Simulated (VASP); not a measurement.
Co:

```
CELL_PARAMETERS angstrom
-1.40414 1.40414 1.40414
1.40414 -1.40414 1.40414
1.40414 1.40414 -1.40414
ATOMIC_POSITIONS crystal
Co 0.00000 0.00000 0.00000
```

This isn't the form of Co at room conditions, which is hcp.

* Program: VASP 6.6.1
* Task: relaxation of cell and atoms
* Functional: LDA
* Potentials or basis: VASP PAW LDA potentials, release 64 (Co)
* Cutoff: 600 eV
* k mesh: 16 × 16 × 16
* Occupations: fermi-dirac, width 0.1 eV
* Spin: no spin polarisation

At the start: pressure -26.7 GPa; volume 11.07 Å³/atom.

How do energy, volume and symmetry change on relaxing?

Over 7 steps the energy falls by 120.2 meV/atom and the volume is 9.79 Å³/atom (-11.6 %); space group Im-3m (No. 229, to 0.1 Å) before and after.

The path:
| step | energy change (eV) | largest force (eV/Å) | pressure (GPa) | volume (Å³) |
| --- | --- | --- | --- | --- |
| 1 | 0.0000 | 0.0000 | -26.72 | 11.07 |
| 2 | 0.1351 | 0.0000 | 66.66 | 8.37 |
| 3 | -0.1200 | 0.0000 | -1.39 | 9.84 |
| 4 | -0.1202 | 0.0000 | -0.32 | 9.80 |
| 5 | -0.1202 | 0.0000 | 0.42 | 9.78 |
| 6 | -0.1202 | 0.0000 | -0.53 | 9.81 |
| 7 | -0.1202 | 0.0000 | 0.00 | 9.79 |

Final structure:
```yaml
crystal:
  lattice:
    - [-1.34783, 1.34783, 1.34783]
    - [1.34783, -1.34783, 1.34783]
    - [1.34783, 1.34783, -1.34783]
  atoms:
    - { symbol: Co, position: [0.00000, 0.00000, 0.00000] }
```

Caveat: the run has no spin polarisation.

Time and hardware: the LDA cell relaxation behind this took 1.7 min (wall time) on one MPI rank of AMD EPYC 7R13. Command: `mpirun -np 1 vasp_std > vasp.out`. The host was shared, so the time is rough.
